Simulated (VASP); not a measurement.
# ZrPbO3: single point with LDA

ZrPbO3:

```
Pb Zr O
1.0
     4.10843    0.00000    0.00000
     0.00000    4.10843    0.00000
     0.00000    0.00000    4.10843
Pb Zr O
1 1 3
Direct
  0.00000 0.00000 0.00000
  0.50000 0.50000 0.50000
  0.50000 0.50000 0.00000
  0.00000 0.50000 0.50000
  0.50000 0.00000 0.50000
```

| Property | Result |
| --- | --- |
| Program | VASP 6.6.1 |
| Task | single point |
| Functional | LDA |
| Potentials or basis | VASP PAW LDA potentials, release 64 (Pb_d, Zr_sv, O) |
| Cutoff | 600 eV |
| k mesh | 8 × 8 × 8 |
| Occupations | gaussian, width 0.02 eV |
| Spin | no spin polarisation |
| Dipole correction | no |
| Further INCAR settings | ALGO = Normal; EDIFF = 1e-06; NBANDS = 30 |

```json
{
  "Pressure": "0.4 GPa",
  "Band gap on the k mesh": "2.34 eV"
}
```

Levels at points of the mesh, in eV from the valence-band top:
```csv
k point,band 20,band 21,band 22,band 23,band 24,band 25
"(0.00, 0.00, 0.00)",-0.39,-0.39,-0.39,3.67,3.67,3.67
"(0.50, 0.00, 0.00)",-0.44,-0.44,0.00,2.34,3.72,5.13
"(0.50, 0.50, 0.00)",-1.60,-0.73,-0.04,4.28,4.48,4.48
"(0.50, 0.50, 0.50)",-0.07,-0.07,-0.07,5.74,5.74,5.74
```

It took 36 s on 1 thread of Intel(R) Xeon(R) Processor (Emerald Rapids), with other jobs on the host, peak memory 0.23 GiB.

Caveat: spin-orbit coupling is left out, which moves the levels of the heavy elements. A k mesh can miss the band edges.
